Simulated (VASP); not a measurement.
I:

```
CELL_PARAMETERS angstrom
3.59000 0.00000 0.00000
-1.79500 3.10903 0.00000
0.00000 0.00000 5.86247
ATOMIC_POSITIONS crystal
I 0.33333 0.66667 0.25000
I 0.66667 0.33333 0.75000
```

| Item | Value |
| --- | --- |
| Program | VASP 6.6.1 |
| Task | relaxation of cell and atoms |
| Functional | r2SCAN |
| Potentials or basis | VASP PAW PBE potentials, release 64 (I) |
| Cutoff | 600 eV |
| k mesh | 7 × 7 × 4 |
| Occupations | fermi-dirac, width 0.05 eV |
| Spin | no spin polarisation |

At the start: pressure 2.8 GPa; volume 32.72 Å³/atom.

How do energy, volume and symmetry change on relaxing?

Over 35 steps the energy falls by 213.1 meV/atom and the volume is 40.62 Å³/atom (+24.1 %); space group P6_3/mmc (No. 194, to 0.1 Å) before and after.

The path:
| step | energy change (eV) | largest force (eV/Å) | pressure (GPa) | volume (Å³) |
| --- | --- | --- | --- | --- |
| 1 | 0.0000 | 0.0000 | 2.75 | 65.43 |
| 2 | -0.0476 | 0.0000 | 0.22 | 70.91 |
| 3 | -0.0481 | 0.0000 | -0.02 | 71.60 |
| 4 | -0.0481 | 0.0000 | 0.01 | 71.48 |
| 5 | -0.0488 | 0.0000 | 0.01 | 71.49 |
| 6 | -0.0525 | 0.0000 | 0.00 | 71.52 |
| 7 | -0.0656 | 0.0000 | -0.01 | 71.55 |
| 8 | -0.1076 | 0.0000 | 0.05 | 71.52 |
| 9 | -0.2541 | 0.0000 | 0.59 | 71.11 |
| 10 | -0.2446 | 0.0000 | 5.64 | 68.96 |
| 11 | -0.3569 | 0.0000 | 2.35 | 70.22 |
| 12 | -0.3559 | 0.0000 | 2.58 | 70.12 |
| 13 | -0.3559 | 0.0000 | 2.58 | 70.12 |
| 14 | -0.3560 | 0.0000 | 2.60 | 70.13 |
| 15 | -0.3562 | 0.0000 | 2.64 | 70.16 |
| 16 | -0.3563 | 0.0000 | 2.71 | 70.20 |
| 17 | -0.3566 | 0.0000 | 2.71 | 70.22 |
| 18 | -0.3573 | 0.0000 | 2.69 | 70.27 |
| 19 | -0.3588 | 0.0000 | 2.65 | 70.36 |
| 20 | -0.3618 | 0.0000 | 2.58 | 70.56 |
| 21 | -0.3674 | 0.0000 | 2.45 | 70.95 |
| 22 | -0.3778 | 0.0000 | 2.18 | 71.74 |
| 23 | -0.3949 | 0.0000 | 1.65 | 73.33 |
| 24 | -0.4169 | 0.0000 | 0.77 | 76.57 |
| 25 | -0.4232 | 0.0000 | -0.49 | 83.26 |
| 26 | -0.4257 | 0.0000 | -0.15 | 81.10 |
| 27 | -0.4257 | 0.0000 | -0.12 | 80.81 |
| 28 | -0.4255 | 0.0000 | 0.04 | 80.05 |
| 29 | -0.4257 | 0.0000 | -0.04 | 80.59 |
| 30 | -0.4258 | 0.0000 | -0.04 | 80.61 |
| 31 | -0.4260 | 0.0000 | 0.03 | 80.69 |
| 32 | -0.4259 | 0.0000 | 0.15 | 80.83 |
| 33 | -0.4260 | 0.0000 | 0.06 | 80.73 |
| 34 | -0.4261 | 0.0000 | 0.04 | 80.86 |
| 35 | -0.4261 | 0.0000 | -0.01 | 81.23 |

Final structure:
```xyz
2
Lattice="3.3872 0.0000 0.0000 -1.6936 2.9334 0.0000 0.0000 0.0000 8.1756" Properties=species:S:1:pos:R:3 pbc="T T T"
I     0.0000    1.9556    2.0439
I     1.6936    0.9778    6.1317
```

Caveat: the volume moved by over 15 % at a fixed basis, so the end points are rough; the PAW data sets were made with another functional, which shifts forces and pressure a little.

Timing: the r2SCAN cell relaxation behind this (2 atoms in its input) took 38 min of wall time on one MPI rank of Intel Xeon Platinum 8259CL (Skylake/Cascade Lake). Launch command: `mpirun -np 1 vasp_std > vasp.out`. The host was shared with other jobs, which can slow a run.
